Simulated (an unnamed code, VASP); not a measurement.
# Two plane-wave programs on Be

File INCAR:

```
  PREC = Accurate
  ENCUT = 520
  EDIFF = 1E-6
  ISMEAR = -1
  SIGMA = 0.1
  LREAL = False
  LASPH = True
  NELM = 80
  ALGO = Normal
  ISIF = 2
  LWAVE = False
  LCHARG = True
  GGA = PS
  LELF = True
  LVHAR = True
  NBANDS = 12
```

KPOINTS

```
Automatic mesh
0
Gamma
  18 18 5
```

POSCAR

```
Be
1.0
    2.1534620225      0.0000000000      0.0000000000
   -1.0767310113      1.8649528176      0.0000000000
    0.0000000000      0.0000000000      6.8612438999
Be
4
Direct
    0.0000000000      0.0000000000      1.0000000000
    0.0000000000      0.0000000000      0.5000000000
    0.3333333333      0.6666666667      0.2500000000
    0.6666666667      0.3333333333      0.7500000000
```

Input for the unnamed code:

```yaml
crystal:
  lattice:
    - [2.1534620225, 0.0, 0.0]
    - [-1.0767310113, 1.8649528176, 0.0]
    - [0.0, 0.0, 6.8612438999]
  atoms:
    - { symbol: Be, position: [0.0, 0.0, 1.0] }
    - { symbol: Be, position: [0.0, 0.0, 0.5] }
    - { symbol: Be, position: [0.3333333333, 0.6666666667, 0.25] }
    - { symbol: Be, position: [0.6666666667, 0.3333333333, 0.75] }
hamiltonian:
  xc: pbesol
  pseudopotentials:
    kind: paw
    paw:
      Be: "pseudopotentials/Be.paw"
basis:
  ecutwfc: 420
  fft_grid_basis: typed
kpoints:
  mp_grid: { grid: [18, 18, 5], shift: [0, 0, 0] }
magnetization:
  spin_polarized: false
scf:
  occupations: { method: fermi_dirac, width: 0.1 }
  lower_state_search: "off"
output:
  stress: true
  write_density: true
  write_potential: true
  elf: true
  volumetric_format: npy
```

Alike in both runs: task single point; functional PBEsol; k mesh 18 × 18 × 5; occupations fermi-dirac, width 0.1 eV; no spin polarisation.

|  | VASP | unnamed code |
| --- | --- | --- |
| version | VASP 6.6.1 | unnamed code |
| potentials or method | VASP PAW PBE potentials, release 64 (Be) | plane waves (420 eV) with PAW, scalar-relativistic |
| plane-wave cutoff (eV) | 520 | 420 |
| valence electrons in the cell | 8 | 8 |

```tsv
	VASP	unnamed code	unnamed code less VASP
pressure (GPa)	20.0	19.5	-0.52
traceless stress, the component that is largest in VASP (GPa)	2.28	2.24	-0.045
```

VASP's potentials were made for PBE, not for PBEsol, and the unnamed code warns of the same on its side.

How long it took:

|  | unnamed code | VASP |
| --- | --- | --- |
| wall time | 1.2 s | not given |
| run on | 2 threads | 1 core |
| processor | Intel Xeon Platinum 8259CL (Skylake/Cascade Lake) | Intel Xeon Platinum 8488C (Sapphire Rapids) |
| launch command | not recorded | `mpirun -np 1 vasp_std > vasp.out` |

Each run was timed once on a shared host, so it is rough. A run may also have computed things that aren't shown. The unnamed code was a development build.
